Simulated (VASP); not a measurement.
# YTl4P: single point with PBE

Crystal: YTl4P.

```
Y Tl P
1.0
     5.87598    0.00000    0.00000
    -2.93799    5.08875    0.00000
     0.00000    0.00000    5.85263
Y Tl P
1 4 1
Cartesian
  0.0000 0.0000 2.9263
  0.0000 3.3925 2.9263
  2.9380 1.6963 2.9263
  0.0000 3.3925 0.0000
  2.9380 1.6963 0.0000
  0.0000 0.0000 0.0000
```

The cell was generated, and may not be a known phase.

```json
{
  "Program": "VASP 6.6.1",
  "Task": "single point",
  "Functional": "PBE",
  "Potentials or basis": "VASP PAW PBE potentials, release 64 (Y_sv, Tl_d, P)",
  "Cutoff": "500 eV",
  "k mesh": "3 × 3 × 3",
  "Occupations": "gaussian, width 0.2 eV",
  "Spin": "no spin polarisation",
  "Dipole correction": "no",
  "Further INCAR settings": "ALGO = Normal; EDIFF = 1e-06; NBANDS = 43"
}
```

```json
{
 "Pressure": "0.0 GPa",
 "Band gap on the k mesh": "zero (bands 34 and 35 overlap by 1.34 eV)"
}
```

Stress tensor (GPa, compression positive):
```
-0.09  0.00  0.00
 0.00 -0.09  0.00
 0.00  0.00  0.07
```

Levels at points of the mesh, in eV from the Fermi level:
```tsv
k point	band 30	band 31	band 32	band 33	band 34	band 35	band 36	band 37	band 38	band 39
(0.00, 0.00, 0.00)	-1.83	-1.83	-1.47	-1.47	-1.27	-0.02	0.68	1.38	1.38	1.47
```

It took 110 s on 1 thread of Intel Xeon 8259CL, with other jobs on the host, peak memory 0.35 GiB.

Caveat: the k points lie up to 0.41 Å⁻¹ apart, too coarse for converged energies and pressures of a metal; spin-orbit coupling is left out, which moves the levels of the heavy elements.
